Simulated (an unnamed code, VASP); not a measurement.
NaF: VASP beside the unnamed code

Contents of POSCAR:

```
NaF
1.0
    3.8816050879      0.0000000000      0.0000000000
   -1.9408025440      3.3615686136      0.0000000000
    0.0000000000      0.0000000000      4.5454176058
Na F
2 2
Direct
    0.3333333333      0.6666666667      0.2500000000
    0.6666666667      0.3333333333      0.7500000000
    0.6666666667      0.3333333333      0.2500000000
    0.3333333333      0.6666666667      0.7500000000
```

INCAR.step1

```
SYSTEM = NaF
PREC = Accurate
ENCUT = 520
EDIFF = 1E-5
ISMEAR = 0
SIGMA = 0.01
LREAL = .False.
LASPH = .True.
NELM = 100
ALGO = Normal
ISIF = 2
LWAVE = .True.
LCHARG = .False.
NBANDS = 22
GGA = PE
```

Contents of INCAR.step2:

```
SYSTEM = NaF
PREC = Accurate
ENCUT = 520
EDIFF = 1E-6
ISMEAR = 0
SIGMA = 0.01
LREAL = .False.
LASPH = .True.
NELM = 100
ALGO = Normal
ISIF = 2
LWAVE = .False.
LCHARG = .False.
GGA = PE
LHFCALC = .True.
HFSCREEN = 0.2079
PRECFOCK = Normal
NBANDS = 22
ISTART = 1
```

File KPOINTS:

```
regular mesh
0
Gamma
  6 6 4
  0 0 0
```

Input for the unnamed code:

```yaml
crystal:
  lattice:
    - [3.8816050879, 0.0, 0.0]
    - [-1.940802544, 3.3615686136, 0.0]
    - [0.0, 0.0, 4.5454176058]
  atoms:
    - { symbol: Na, position: [0.3333333333, 0.6666666667, 0.25] }
    - { symbol: Na, position: [0.6666666667, 0.3333333333, 0.75] }
    - { symbol: F, position: [0.6666666667, 0.3333333333, 0.25] }
    - { symbol: F, position: [0.3333333333, 0.6666666667, 0.75] }
kpoints:
  mp_grid: { grid: [6, 6, 4] }
  band_path:
    path:
      - [0.0, 0.0, 0.0]
      - [0.5, 0.0, 0.0]
      - [0.3333333333, 0.3333333333, 0.0]
      - [0.0, 0.0, 0.5]
      - [0.5, 0.0, 0.5]
      - [0.3333333333, 0.3333333333, 0.5]
    npoints: 1
hamiltonian:
  xc: hse06
scf:
  occupations: { method: fixed }
  n_extra_bands: 5
output:
  forces: true
  stress: true
  eigenvalues: true
```

Change from the starting cell: epitaxial_xy strain +0.3%.

Alike in both runs: task single point; functional HSE06; k mesh 6 × 6 × 4; no spin polarisation.

|  | VASP | unnamed code |
| --- | --- | --- |
| version | VASP 6.6.1 | unnamed code |
| potentials or method | VASP PAW PBE potentials, release 64 (Na_pv, F) | plane waves, PAW |
| plane-wave cutoff (eV) | 520 | 420 |
| occupations | gaussian, width 0.01 eV | fixed |
| valence electrons in the cell | 28 | 32 |

|  | VASP | unnamed code | unnamed code less VASP |
| --- | --- | --- | --- |
| gap on the k mesh at the Fermi level (eV) | 7.70 | 7.73 | +0.029 |
| pressure (GPa) | 0.9 | 0.8 | -0.13 |
| traceless stress, the component that is largest in VASP (GPa) | 0.43 | 0.41 | -0.023 |

VASP's potentials hold 28 valence electrons a cell and the unnamed code's 32, so a difference there can come from the potentials and not from the codes. The unnamed code's warnings: stress exchange threshold loose, stress scf threshold loose.

Time and hardware:

|  | VASP | unnamed code |
| --- | --- | --- |
| wall time | not given | 192 s |
| run on | 1 core | 4 threads |
| processor | Intel Xeon 6975P-C (Granite Rapids) | not recorded |
| launch command | `mpirun -np 1 vasp_std > vasp.out` | `dft run input.yaml --threads 4 --pin off --max-ram 3686MiB --backend cpu --events-out ev --progress --plain --runs-dir out` |

Each run was timed once on a shared host, so it is rough. A run may also have computed things that aren't shown. The unnamed code was a development build. These times show the scale of the cost.
